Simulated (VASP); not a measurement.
The system is NiCl3.

```xyz
8
Lattice="3.1207 5.4052 0.0000 -3.1207 5.4052 0.0000 0.0000 0.0000 5.6323" Properties=species:S:1:pos:R:3 pbc="T T T"
Cl   -1.1859    5.4052    1.4081
Cl    0.9674    1.6756    4.2242
Cl   -0.9674    1.6756    1.4081
Cl    1.1859    5.4052    4.2242
Cl    2.1533    3.7296    1.4081
Cl   -2.1533    3.7296    4.2242
Ni    0.0000    0.0000    0.0000
Ni    0.0000    0.0000    2.8162
```

- Program: VASP 6.6.1
- Task: relaxation of cell and atoms
- Functional: PBEsol
- Potentials or basis: VASP PAW PBE potentials, release 64 (Cl, Ni)
- Cutoff: 600 eV
- k mesh: 4 × 4 × 3
- Occupations: fermi-dirac, width 0.1 eV
- Spin: no spin polarisation

At the start: pressure -7.2 GPa; volume 23.75 Å³/atom.

Question: Where does the relaxation end?

Answer: Over 15 steps the energy falls by 107.1 meV/atom and the volume is 22.05 Å³/atom (-7.2 %); space group P6_3/mcm (No. 193, to 0.1 Å) before and after.

Step by step:
| step | energy change (eV) | largest force (eV/Å) | pressure (GPa) | volume (Å³) |
| --- | --- | --- | --- | --- |
| 1 | 0.0000 | 1.5057 | -7.19 | 190.01 |
| 2 | -0.7195 | 0.5793 | 4.21 | 162.18 |
| 3 | -0.8260 | 0.1129 | 0.25 | 168.68 |
| 4 | -0.8260 | 0.0740 | 0.47 | 168.28 |
| 5 | -0.8422 | 0.0475 | 0.36 | 169.05 |
| 6 | -0.8523 | 0.0002 | 0.23 | 170.30 |
| 7 | -0.8527 | 0.0588 | -0.11 | 171.26 |
| 8 | -0.8528 | 0.0434 | -0.03 | 171.01 |
| 9 | -0.8536 | 0.0399 | -0.02 | 171.45 |
| 10 | -0.8552 | 0.0295 | 0.00 | 172.78 |
| 11 | -0.8563 | 0.0076 | 0.05 | 175.46 |
| 12 | -0.8566 | 0.0143 | -0.11 | 176.90 |
| 13 | -0.8567 | 0.0118 | -0.06 | 176.43 |
| 14 | -0.8562 | 0.0476 | 0.21 | 176.17 |
| 15 | -0.8567 | 0.0018 | 0.00 | 176.37 |

Final structure:
```cif
data_structure
_symmetry_space_group_name_H-M 'P 1'
_symmetry_Int_Tables_number 1
_cell_length_a 6.0422
_cell_length_b 6.0422
_cell_length_c 5.5782
_cell_angle_alpha 90.000
_cell_angle_beta 90.000
_cell_angle_gamma 60.000
_cell_volume 176.37
loop_
_atom_site_label
_atom_site_type_symbol
_atom_site_fract_x
_atom_site_fract_y
_atom_site_fract_z
_atom_site_occupancy
Cl1 Cl 0.29382 0.70618 0.25000 1
Cl2 Cl 0.29382 0.00000 0.75000 1
Cl3 Cl 0.00000 0.29382 0.25000 1
Cl4 Cl 0.70618 0.29382 0.75000 1
Cl5 Cl 0.70618 0.00000 0.25000 1
Cl6 Cl 0.00000 0.70618 0.75000 1
Ni1 Ni 0.00000 0.00000 0.00000 1
Ni2 Ni 0.00000 0.00000 0.50000 1
```

Caveat: the k points lie up to 0.38 Å⁻¹ apart in the final cell; the PAW data sets were made with another functional, which shifts forces and pressure a little; the run has no spin polarisation.

The PBEsol cell relaxation behind this (8 atoms in its input) took 29 min of wall time on one MPI rank of Intel Xeon Platinum 8175M (Skylake/Cascade Lake). The command was `mpirun -np 1 vasp_std > vasp.out`. The host was shared, so the time is rough.
